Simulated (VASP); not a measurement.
AgAs:

```
Ag As
1.0
     4.99138    0.00000    0.00000
     0.00000    2.96079    0.00000
     0.00000    0.00000    5.17270
Ag As
2 2
Direct
  0.25000 0.00000 0.83523
  0.75000 0.00000 0.16477
  0.75000 0.50000 0.66565
  0.25000 0.50000 0.33436
```

```yaml
Program: VASP 6.6.1
Task: relaxation of cell and atoms
Functional: LDA
Potentials_or_basis: VASP PAW LDA potentials, release 64 (Ag, As)
Cutoff: 500 eV
k_mesh: 4 × 6 × 4
Occupations: gaussian, width 0.1 eV
Spin: no spin polarisation
```

At the start: pressure -8.3 GPa; volume 19.11 Å³/atom.

Q: How do energy, volume and symmetry change on relaxing?

A: Over 20 steps the energy falls by 81.1 meV/atom and the volume is 17.42 Å³/atom (-8.9 %); space group Pmma (No. 51, to 0.1 Å) before and after.

The path:
```
step  energy change (eV)  largest force (eV/Å)  pressure (GPa)  volume (Å³)
   1              0.0000                0.1531           -8.27        76.44
   2             -0.1831                0.1740            6.38        66.02
   3             -0.2307                0.2087            0.79        68.97
   4             -0.2793                0.0784            1.16        68.74
   5             -0.2884                0.0346            1.60        68.59
   6             -0.2920                0.0487           -1.20        70.37
   7             -0.2943                0.0427           -0.16        69.68
   8             -0.2961                0.0523           -0.18        69.68
   9             -0.3028                0.0696           -0.21        69.69
  10             -0.3141                0.0195           -0.12        69.67
  11             -0.3166                0.0799            0.89        69.47
  12             -0.3182                0.0784            0.29        69.58
  13             -0.3196                0.0836            0.21        69.64
  14             -0.3218                0.0873            0.04        69.79
  15             -0.3220                0.0876           -0.01        69.85
  16             -0.3223                0.0851            0.00        69.83
  17             -0.3233                0.0763           -0.01        69.79
  18             -0.3244                0.0530            0.01        69.71
  19             -0.3232                0.0509            0.11        69.54
  20             -0.3246                0.0469            0.03        69.67
```

Final structure:
```
CELL_PARAMETERS angstrom
4.67973 0.00000 0.00000
0.00000 2.74147 0.00000
0.00000 0.00000 5.43054
ATOMIC_POSITIONS crystal
Ag 0.25000 0.00000 0.84435
Ag 0.75000 0.00000 0.15565
As 0.75000 0.50000 0.67737
As 0.25000 0.50000 0.32263
```

Caveat: the relaxation stopped at a loose force limit of 0.05 eV/Å, so its end isn't a converged minimum.

Run time: the LDA cell relaxation behind this (4 atoms in its input) needed 6.5 min of wall time on one MPI rank of Intel Xeon 8481C. Command: `mpirun -np 1 vasp_std > vasp.out`. The host was shared with other jobs, which can slow a run.
